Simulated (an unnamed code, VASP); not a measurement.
# Two plane-wave programs on RbNa3Te2

```
Rb Na Te
1.0
     3.15840    1.82350    5.25005
    -3.15840    1.82350    5.25005
     0.00000   -3.64701    5.25005
Rb Na Te
1 3 2
Direct
  0.50000 0.50000 0.50000
  0.00000 0.50000 0.50000
  0.50000 0.50000 0.00000
  0.50000 0.00000 0.50000
  0.12304 0.12304 0.12304
  0.87696 0.87696 0.87696
```

Change from the starting cell: species swapped into the Y2NiRu3 type (R-3m, No. 166).

Alike in both runs: task relaxation of cell and atoms; functional PBE; k mesh 6 × 6 × 6; occupations gaussian, width 0.1 eV; no spin polarisation.

|  | VASP | unnamed code |
| --- | --- | --- |
| version | VASP 6.6.1 | unnamed code |
| potentials or method | VASP PAW PBE potentials, release 64 (Rb_sv, Na_pv, Te), cutoff 600 eV | scalar-relativistic, plane waves, PAW |
| valence electrons in the cell | 42 | 68 |

The unnamed code gave:

```
relaxed volume (Å³/atom)                                        : 37.80
relaxed length of the cell vector where the two differ most in proportion (Å) : 9.157
```

Problem. Which values does VASP return?

Solution. Relaxed volume (Å³/atom): 37.11; relaxed length of the cell vector where the two differ most in proportion (Å): 8.974.

VASP's potentials hold 42 valence electrons a cell and the unnamed code's 68, so a difference there can come from the potentials and not from the codes.

Neither program's run includes spin-orbit coupling. Noted on VASP's run: the volume moved by over 15 %.

Run times:

- unnamed code: 6.7 min of wall time on 1 thread of an Intel Xeon Platinum 8259CL (Skylake/Cascade Lake), started by `dft run input.yaml --threads 1 --pin off --max-ram 2560MiB --backend cpu --events-out ev --progress --plain --runs-dir out`.

Each run was timed once on a shared host, so it is rough. The unnamed code's time covers its whole relaxation, of 25 steps. The unnamed code was a development build.
